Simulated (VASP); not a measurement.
Runs of VASP 6.6.1 on Pm. The structure is that of space group Fm-3m (No. 225), or close to it. The cells are those of the table. This isn't the form of Pm at room conditions, which is double hcp.

| cell | k mesh | gap on the mesh (eV) | pressure (GPa) | moment (μB) |
| --- | --- | --- | --- | --- |
| a = 4.077 Å, angles 60.0°, 1 atom | 6 × 6 × 6 | none | -2.7 | 5.33 |
| a = 4.121 Å, angles 60.0°, 1 atom | 6 × 6 × 6 | none | (a) | 5.34 |
| a = 3.680 Å, angles 60.0°, 1 atom | 6 × 6 × 6 | none | (c) | 5.28 |
| a = 3.622 Å, angles 60.0°, 1 atom | 5 × 5 × 5 | none | 3.2 | 4.91 |
| a = 3.622 Å, angles 60.0°, 1 atom | 6 × 6 × 6 | none | (b) | 5.20 |

Alike in all rows: task single point; level PBE+U; potentials or basis VASP PAW PBE potentials, release 64 (Pm); spin collinear, ferromagnetic start; Pm f U = 6.0 eV; cutoff (eV) 600; smearing gaussian 0.05 eV.

Question: Fill in the values left out.

Answer: (a) -2.8; (b) 3.3; (c) 2.5.

Caveats: some runs use coarse meshes; the magnetic or orbital state may not be the lowest; spin-orbit coupling is left out, which moves the levels of the heavy elements; the U is typed as a test and isn't derived for this compound; the cell stands under pressure (at least some runs).

A k mesh can miss the band edges, and the runs leave out spin-orbit coupling on Pm.

A gap of «none» marks levels without a gap at the run's occupations.

Timing: 5 timed runs behind this (PBE+U single point) took 41 to 83 s of wall time each (median 61 s), on one MPI rank of Intel Xeon Platinum 8259CL (Skylake/Cascade Lake). Launch command: `mpirun -np 1 vasp_std > vasp.out`. The hosts were shared with other jobs, which can slow a run.
